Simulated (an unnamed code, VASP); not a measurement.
# Be3V in VASP and in the unnamed code

```xyz
4
Lattice="0.0000 2.6684 2.6684 2.6684 0.0000 2.6684 2.6684 2.6684 0.0000" Properties=species:S:1:pos:R:3 pbc="T T T"
Be    1.3342    1.3342    1.3342
Be    4.0026    4.0026    4.0026
Be    2.6684    2.6684    2.6684
V     0.0000    0.0000    0.0000
```

Alike in both runs: functional PBE; k mesh 14 × 14 × 14; occupations gaussian, width 0.1 eV; collinear spin.

The unnamed code relaxed the structure, and its values are those at the end. VASP's run is a single point on that final structure, the one shown.

|  | VASP | unnamed code |
| --- | --- | --- |
| version | VASP 6.6.1 | unnamed code |
| potentials or method | VASP PAW PBE potentials, release 64 (Be, V_sv) | scalar-relativistic, plane waves, PAW |
| plane-wave cutoff (eV) | 520 | 420 |
| valence electrons in the cell | 19 | 19 |

|  | VASP | unnamed code | unnamed code less VASP |
| --- | --- | --- | --- |
| gap on the k mesh at the Fermi level (eV) | none | none | - |
| pressure (GPa) | -0.8 | 0.0 | +0.80 |
| net moment per atom (μB) | 0.01 | 0.22 | +0.216 |
| size of the moment on the site where the two differ most (μB) | 0.02 | 0.75 | +0.729 |

The net moments are unlike, so the other rows may belong to different states. Site moments also hang on the region over which each program counts them. A gap of «none» marks a metal or a gap that the smearing closes.

Run times:

- unnamed code: 21 s of wall time on 1 thread of an Arm Neoverse V1, started by `dft run input.yaml --threads 1 --pin off --max-ram 2560MiB --backend cpu --events-out ev --progress --plain --runs-dir out`.

Each time is that of a single run on a host shared with other jobs, which can slow it. The unnamed code's time covers its whole relaxation, of 2 steps. The unnamed code was a development build.
